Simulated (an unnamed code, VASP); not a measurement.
**One calculation of Sn4S8F, two programs**

```
CELL_PARAMETERS angstrom
-3.60500 -6.24404 0.00000
5.40750 -3.12202 0.00000
0.00000 0.00000 5.46000
ATOMIC_POSITIONS crystal
Sn 0.75715 0.49163 0.01140
Sn 0.49543 0.99811 0.99501
Sn 0.24402 0.49215 0.01133
Sn 0.99891 0.99018 0.90834
S 0.50117 0.65502 0.75446
S 0.50011 0.32535 0.27157
S 0.26293 0.16691 0.70353
S 0.19098 0.82982 0.25213
S 0.00135 0.62582 0.70377
S 0.00055 0.29008 0.24545
S 0.73299 0.16461 0.70674
S 0.81841 0.82549 0.25514
F 0.50692 0.81554 0.31500
```

Alike in both runs: functional PBE; dispersion D3(BJ); k mesh 2 × 2 × 3; occupations gaussian, width 0.05 eV; collinear spin.

The unnamed code relaxed the structure, and its values are those at the end. VASP's run is a single point on that final structure, the one shown.

|  | VASP | unnamed code |
| --- | --- | --- |
| version | VASP 6.6.1 | unnamed code |
| potentials or method | VASP PAW PBE potentials, release 64 (Sn_d, S, F), cutoff 520 eV | scalar-relativistic, plane waves, PAW |
| valence electrons in the cell | 111 | 111 |

|  | VASP | unnamed code | unnamed code less VASP |
| --- | --- | --- | --- |
| rms of the force components (eV/Å) | 0.025 | 0.012 | -0.0130 |
| net moment per atom (μB) | 0.00 | 0.00 | 0.000 |

The unnamed code's warnings: filled band counts differ across k points, magnetization residual over threshold, seeded moment not kept.

The k mesh is coarse, so the values compare programs but aren't converged.

How long it took:

|  | unnamed code | VASP |
| --- | --- | --- |
| wall time | 95 s | not given |
| run on | 2 threads | 1 core |
| processor | AMD EPYC 9R45 (Zen 5) | Intel Xeon 8259CL |
| launch command | `dft run input.yaml --threads 2 --pin off --max-ram 5120MiB --backend cpu --events-out ev --progress --plain --runs-dir out` | `mpirun -np 1 vasp_std > vasp.out` |

Each run was timed once on a shared host, so it is rough. The unnamed code's time covers its whole relaxation, of 11 steps. The unnamed code was a development build.
